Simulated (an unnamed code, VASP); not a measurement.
Mg3Si2N in VASP and in the unnamed code

```xyz
6
Lattice="3.1580 0.0000 0.0000 0.0000 3.1580 0.0000 0.0000 0.0000 10.5565" Properties=species:S:1:pos:R:3 pbc="T T T"
Mg    0.0000    0.0000    0.0000
Mg    0.0000    0.0000    7.5432
Mg    0.0000    0.0000    3.0133
Si    1.5790    1.5790    8.9452
Si    1.5790    1.5790    1.6113
N     1.5790    1.5790    5.2782
```

Change from the starting cell: species swapped into the MgSc3Ru2 type (P4/mmm, No. 123).

Alike in both runs: task single point; functional PBE; k mesh 6 × 6 × 2; occupations gaussian, width 0.1 eV; collinear spin.

|  | VASP | unnamed code |
| --- | --- | --- |
| version | VASP 6.6.1 | unnamed code |
| potentials or method | VASP PAW PBE potentials, release 64 (Mg, Si, N) | scalar-relativistic, plane waves, PAW |
| plane-wave cutoff (eV) | 520 | 420 |
| valence electrons in the cell | 19 | 43 |

```tsv
	VASP	unnamed code	unnamed code less VASP
gap on the k mesh at the Fermi level (eV)	none	none	-
pressure (GPa)	3.8	3.9	+0.13
traceless stress, the component that is largest in VASP (GPa)	-1.40	-1.42	-0.020
rms of the force components (eV/Å)	0.859	0.862	+0.0032
net moment per atom (μB)	0.29	0.29	0.000
size of the moment on the site where the two differ most (μB)	1.26	1.79	+0.529
```

Site moments also hang on the region over which each program counts them. Atom by atom the forces differ by 0.003 eV/Å (rms over components). A gap of «none» marks a metal or a gap that the smearing closes. VASP's potentials hold 19 valence electrons a cell and the unnamed code's 43, so a difference there can come from the potentials and not from the codes.

Cost of the runs:

|  | VASP | unnamed code |
| --- | --- | --- |
| wall time | not given | 20 s |
| run on | 1 core | 1 thread |
| processor | AMD EPYC 9R45 (Zen 5) | Intel Xeon at 2.5 GHz (Skylake/Cascade Lake) |
| launch command | `mpirun -np 1 vasp_std > vasp.out` | `dft run input.yaml --threads 1 --pin off --max-ram 2560MiB --backend cpu --events-out ev --progress --plain --runs-dir out` |

Each run was timed once on a host shared with other jobs, which can slow it. A run may also have computed things that aren't shown. The unnamed code was a development build.
